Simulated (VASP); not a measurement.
# As (R-3m) in VASP: single point with LDA

Aim: the single point of As with LDA.

Program: VASP 6.6.1. These are calculated values, not measurements. Logs are shortened: lines on timing, memory, paths and dates and some standing lists are left out, and cuts for length are marked.

### 1 The cell of the first run

The structure is trigonal, space group R-3m (No. 166). Conventional cell: a = 3.762 Å, b = 3.762 Å, c = 10.542 Å, α = 90.00°, β = 90.00°, γ = 120.00°. As (site symmetry 3m) has 6 As at 2.51 to 3.14 Å within 3.3 Å.

### 2 Single point, LDA

Contents of INCAR:

```
PREC = Accurate ; ENCUT = 510
EDIFF = 1E-6 ; ISMEAR = 0
SIGMA = 0.02 ; LREAL = F
LASPH = T ; NELM = 120
ALGO = Normal ; ISIF = 2
LWAVE = F ; LCHARG = T
GGA = CA ; LELF = T
LVHAR = T ; NBANDS = 22
GGA_COMPAT = F
```

Contents of KPOINTS:

```
regular mesh
0
Gamma
  14 14 14
```

Contents of POSCAR:

```
As
1.0
    1.8807968987      1.0858785957      3.5140619945
   -1.8807968987      1.0858785957      3.5140619945
    0.0000000000     -2.1717571915      3.5140619945
As
2
Direct
    0.2260000000      0.2260000000      0.2260000000
    0.7740000000      0.7740000000      0.7740000000
```

Potentials or basis: VASP PAW LDA potentials, release 64 (As_d).

The run is started by

```console
$ cat potpaw_LDA.64/As_d/POTCAR > POTCAR
$ mpirun -np 1 vasp_std > vasp.out
```

OUTCAR:

```text
PREC = Accurate
   ENCUT = 510
   EDIFF = 1E-6
   ISMEAR = 0
   LREAL = F
   LASPH = T
   NELM = 120
   ISIF = 2
   GGA = CA

 ion  position               nearest neighbor table
   1  0.226  0.226  0.226-   2 2.51   2 2.51   2 2.51
   2  0.774  0.774  0.774-   1 2.51   1 2.51   1 2.51

  LATTYP: Found a trigonal (rhomboedric) cell.
 ALAT       =     4.1310000000
 COS(alpha) =     0.5854247172

  Lattice vectors:

 A1 = (   1.8807968987,   1.0858785957,   3.5140619945)
 A2 = (  -1.8807968987,   1.0858785957,   3.5140619945)
 A3 = (   0.0000000000,  -2.1717571915,   3.5140619945)

Analysis of symmetry for initial positions (statically):
=====================================================================
 Subroutine PRICEL returns:
 Original cell was already a primitive cell.

 Routine SETGRP: Setting up the symmetry group for a
 trigonal (rhombohedral) supercell.

 Subroutine GETGRP returns: Found 12 space group operations
 (whereof 12 operations were pure point group operations)
 out of a pool of 12 trial point group operations.

The static configuration has the point symmetry D_3d.

Analysis of symmetry for dynamics (positions and initial velocities):
=====================================================================
 Subroutine PRICEL returns:
 Original cell was already a primitive cell.

 Routine SETGRP: Setting up the symmetry group for a
 trigonal (rhombohedral) supercell.

 Subroutine GETGRP returns: Found 12 space group operations
 (whereof 12 operations were pure point group operations)
 out of a pool of 12 trial point group operations.

The dynamic configuration has the point symmetry D_3d.

 Subroutine INISYM returns: Found 12 space group operations
 (whereof 12 operations are pure point group operations),
 and found     1 'primitive' translations

----------------------------------------------------------------------------------------

                                     Primitive cell

  volume of cell :      43.0610

  direct lattice vectors                    reciprocal lattice vectors
     1.880796899  1.085878596  3.514061995     0.265844760  0.153485544  0.094856987
    -1.880796899  1.085878596  3.514061995    -0.265844760  0.153485544  0.094856987
     0.000000000 -2.171757191  3.514061995     0.000000000 -0.306971087  0.094856987

  length of vectors
     4.131000000  4.131000000  4.131000000     0.321292852  0.321292852  0.321292852

  position of ions in fractional coordinates (direct lattice)
     0.226000000  0.226000000  0.226000000
     0.774000000  0.774000000  0.774000000

  ion indices of the primitive-cell ions
   primitive index   ion index
                 1           1
                 2           2

----------------------------------------------------------------------------------------

 KPOINTS: regular mesh

Automatic generation of k-mesh.
 Grid dimensions read from file:
 generate k-points for:   14   14   14

 Generating k-lattice:

  Cartesian coordinates                     Fractional coordinates (reciprocal lattice)
     0.018988911  0.010963253  0.006775499     0.071428571  0.000000000 -0.000000000
    -0.018988911  0.010963253  0.006775499     0.000000000  0.071428571 -0.000000000
     0.000000000 -0.021926506  0.006775499    -0.000000000 -0.000000000  0.071428571

  Length of vectors
     0.022949489  0.022949489  0.022949489

  Shift w.r.t. Gamma in fractional coordinates (k-lattice)
     0.000000000  0.000000000  0.000000000

 Subroutine IBZKPT returns following result:
 ===========================================

 Found    288 irreducible k-points:

 Following reciprocal coordinates:
            Coordinates               Weight
  0.000000  0.000000  0.000000      1.000000
  0.071429 -0.000000 -0.000000      6.000000
  0.142857  0.000000 -0.000000      6.000000
  0.214286  0.000000 -0.000000      6.000000
  0.285714  0.000000  0.000000      6.000000
  0.357143  0.000000  0.000000      6.000000
[... 16 lines left out ...]
  0.214286  0.142857 -0.000000     12.000000
  0.285714  0.142857 -0.000000     12.000000
 [... further k-points ...]
   k-points           NKPTS =    288   k-points in BZ     NKDIM =    288   number of bands    NBANDS=     22
   number of dos      NEDOS =    301   number of ions     NIONS =      2
   total plane-waves  NPLWV =  27000
   dimension x,y,z NGX =    30 NGY =   30 NGZ =   30
   dimension x,y,z NGXF=    60 NGYF=   60 NGZF=   60
   ions per type =               2
   NGX,Y,Z   is equivalent  to a cutoff of  12.07, 12.07, 12.07 a.u.
   NGXF,Y,Z  is equivalent  to a cutoff of  24.15, 24.15, 24.15 a.u.
 SYSTEM =  unknown system
   PREC   = accura    normal or accurate (medium, high low for compatibility)
   ISTART =      0    job   : 0-new  1-cont  2-samecut
   ICHARG =      2    charge: 1-file 2-atom 10-const
   ISPIN  =      1    spin polarized calculation?
   LNONCOLLINEAR =      F non collinear calculations
   LSORBIT =      F    spin-orbit coupling
   LASPH  =      T    aspherical Exc in radial PAW
   ENCUT  =  510.0 eV  37.48 Ry    6.12 a.u.   7.61  7.61  7.61*2*pi/ulx,y,z
   NELM   =    120;   NELMIN=  2; NELMDL= -5     # of ELM steps
   EDIFF  = 0.1E-05   stopping-criterion for ELM
   LREAL  =      F    real-space projection
   EDIFFG = 0.1E-04   stopping-criterion for IOM
   NSW    =      0    number of steps for IOM
   IBRION =     -1    ionic relax: 0-MD 1-quasi-New 2-CG
   NFREE  =      0    steps in history (QN), initial steepest desc. (CG)
   ISIF   =      2    stress and relaxation
   ISYM   =      2    0-nonsym 1-usesym 2-fastsym
   POTIM  = 0.5000    time-step for ionic-motion
   TEBEG  =    0.0;   TEEND  =   0.0 temperature during run
   PSTRESS=    0.0 pullay stress
   NELECT =      30.0000    total number of electrons
   NUPDOWN=      -1.0000    fix difference up-down
   EMIN   =  10.00;   EMAX   =-10.00  energy-range for DOS
   EFERMI =   0.00;   METHOD = LEGACY
   ISMEAR =     0;   SIGMA  =   0.02  broadening in eV -4-tet -1-fermi 0-gaus
   EFERMI_NEDOS =   21; number of points for ismear=-14 and -15
   IALGO  =     38    algorithm
   IMIX   =      4    mixing-type and parameters
     AMIX     =   0.40;   BMIX     =  1.00
     AMIX_MAG =   1.60;   BMIX_MAG =  1.00
  volume/ion in A,a.u.               =      21.53       145.29
  Fermi-wavevector in a.u.,A,eV,Ry     =   1.451289  2.742539 28.657140  2.106240
  Thomas-Fermi vector in A             =   2.568803
   LORBIT       =      0    0 simple, 1 ext, 2 COOP (PROOUT), +10 PAW based schemes
   GGA     = CA    functional components
   LHFCALC =     F    Hartree Fock is set to
   AEXX    =    0.0000 exact exchange contribution
   IVDW    =     0    specifies the selected vdW correction
   LEPSILON=     F    determine dielectric tensor
   LRPA    =     F    only Hartree local field effects (RPA)
 non-spin polarized calculation
 Gauss-broadening in eV      SIGMA  =   0.02
  energy-cutoff  :      510.00
  volume of cell :       43.06
 maximum number of plane-waves:      1138
   NGX = 15   NGY = 15   NGZ = 15

 number of electron      29.9999983 magnetization

 Free energy of the ion-electron system (eV)
  ---------------------------------------------------
  ext. energy  EPLUGINS =         0.00000000
  ---------------------------------------------------
  free energy    TOTEN  =       -10.75431595 eV

  energy without entropy =      -10.75427925  energy(sigma->0) =      -10.75429760

 E-fermi :   3.7623     XC(G=0): -10.9835

 val. band max:        3.7262431999   @ k =   0.4286   0.2857   0.2857
 cond. band min:       3.7662313274   @ k =  -0.4286   0.5000   0.4286
 fundamental gap:      0.0399881275
 Fermi energy:         3.7623041901

 k-point     1 :       0.0000    0.0000    0.0000
  band No.  band energies     occupation
      1     -32.6563      2.00000
      2     -32.6563      2.00000
      3     -32.6095      2.00000
      4     -32.6095      2.00000
      5     -32.5756      2.00000
      6     -32.5387      2.00000
[... 14 lines left out ...]
     21      11.1412      0.00000
     22      12.5496      0.00000

 k-point     2 :       0.0714   -0.0000   -0.0000
  band No.  band energies     occupation
      1     -32.6558      2.00000
      2     -32.6548      2.00000
      3     -32.6090      2.00000
      4     -32.6084      2.00000
      5     -32.5753      2.00000
      6     -32.5394      2.00000
[... 14 lines left out ...]
     21      10.7080      0.00000
     22      12.9618      0.00000

 k-point     3 :       0.1429    0.0000   -0.0000
  band No.  band energies     occupation
      1     -32.6543      2.00000
      2     -32.6504      2.00000
      3     -32.6074      2.00000
      4     -32.6051      2.00000
      5     -32.5742      2.00000
      6     -32.5416      2.00000
[... 14 lines left out ...]
     21      10.6151      0.00000
     22      13.9653      0.00000

 k-point     4 :       0.2143    0.0000   -0.0000
  band No.  band energies     occupation
      1     -32.6520      2.00000
      2     -32.6434      2.00000
      3     -32.6050      2.00000
      4     -32.5999      2.00000
      5     -32.5725      2.00000
      6     -32.5452      2.00000
[... 14 lines left out ...]
     21      11.1076      0.00000
     22      15.2429      0.00000

 k-point     5 :       0.2857    0.0000    0.0000
  band No.  band energies     occupation
      1     -32.6493      2.00000
      2     -32.6345      2.00000
      3     -32.6021      2.00000
      4     -32.5934      2.00000
      5     -32.5702      2.00000
      6     -32.5499      2.00000
[... 417 lines left out ...]
 k-point    22 :       0.1429    0.1429   -0.0000
  band No.  band energies     occupation
      1     -32.6560      2.00000
      2     -32.6476      2.00000
      3     -32.6077      2.00000
      4     -32.6044      2.00000
      5     -32.5739      2.00000
      6     -32.5424      2.00000
[... 14 lines left out ...]
     21      11.3467      0.00000
     22      13.1504      0.00000

 k-point    23 :       0.2143    0.1429   -0.0000
  band No.  band energies     occupation
      1     -32.6551      2.00000
      2     -32.6427      2.00000
      3     -32.6062      2.00000
      4     -32.6014      2.00000
      5     -32.5728      2.00000
      6     -32.5450      2.00000
[... 14 lines left out ...]
     21      11.9770      0.00000
     22      13.4338      0.00000

 k-point    24 :       0.2857    0.1429   -0.0000
  band No.  band energies     occupation
      1     -32.6531      2.00000
      2     -32.6360      2.00000
      3     -32.6033      2.00000
      4     -32.5974      2.00000
      5     -32.5709      2.00000
      6     -32.5491      2.00000
[... 14 lines left out ...]
     21      12.5933      0.00000
     22      14.4361      0.00000

 [... further k-points ...]
[... 5 lines left out ...]
  --------------------------------------------------------------------------------------
  -------------------------------------------------------------------------------------
  Total       -0.2166275     -0.2166275     -0.3959567     -0.0000000      0.0000000      0.0000000
  in kB       -8.0600993     -8.0600993    -14.7324310     -0.0000000      0.0000000      0.0000000
  external PRESSURE =     -10.2842099 kB  Pullay stress =       0.0000000 kB

 VOLUME and BASIS-vectors are now :
 -----------------------------------------------------------------------------
  energy-cutoff  :      510.00
  volume of cell :       43.06
      direct lattice vectors                 reciprocal lattice vectors
     1.880796899  1.085878596  3.514061995     0.265844760  0.153485544  0.094856987
    -1.880796899  1.085878596  3.514061995    -0.265844760  0.153485544  0.094856987
     0.000000000 -2.171757191  3.514061995     0.000000000 -0.306971087  0.094856987

 POSITION                                       TOTAL-FORCE (eV/Angst)
 -----------------------------------------------------------------------------------
      0.00000     -0.00000      2.38253         0.000000     -0.000000      0.292756
      0.00000     -0.00000      8.15965         0.000000      0.000000     -0.292756
 -----------------------------------------------------------------------------------
    total drift:                                0.000000     -0.000000      0.000000

  FREE ENERGIE OF THE ION-ELECTRON SYSTEM (eV)
  ---------------------------------------------------
  free  energy   TOTEN  =       -10.7543159451 eV

  energy  without entropy=      -10.7542792519  energy(sigma->0) =      -10.75429760
```

Wall time 3.6 min (1 thread of Intel Xeon Platinum 8259CL at 2.50GHz (Skylake/Cascade Lake), shared host); peak memory 0.3 GiB.

Results:

```
Free energy            : -10.7543 eV
Pressure               : -1.0 GPa
Largest force          : 0.293 eV/Å
Band gap on the k mesh : zero (bands 15 and 16 overlap by 0.52 eV)
```

Forces on the atoms (eV/Å):
```
As   0.000  0.000  0.293
As   0.000  0.000 -0.293
```

Levels at points of the mesh, in eV from the Fermi level:
| k point | band 13 | band 14 | band 15 | band 16 | band 17 | band 18 |
| --- | --- | --- | --- | --- | --- | --- |
| (0.00, 0.00, 0.00) | -2.49 | -2.04 | -2.04 | 1.55 | 2.85 | 2.85 |
| (0.50, 0.00, 0.00) | -2.88 | -2.81 | -0.40 | -0.40 | 0.34 | 1.38 |
| (0.50, 0.50, 0.00) | -5.98 | -4.20 | -4.15 | 1.38 | 5.40 | 6.83 |
| (0.50, 0.50, 0.50) | -1.79 | -1.79 | -0.75 | 0.75 | 0.75 | 1.83 |

The gap in the log of VASP goes by the Fermi energy; the results here count the filled bands.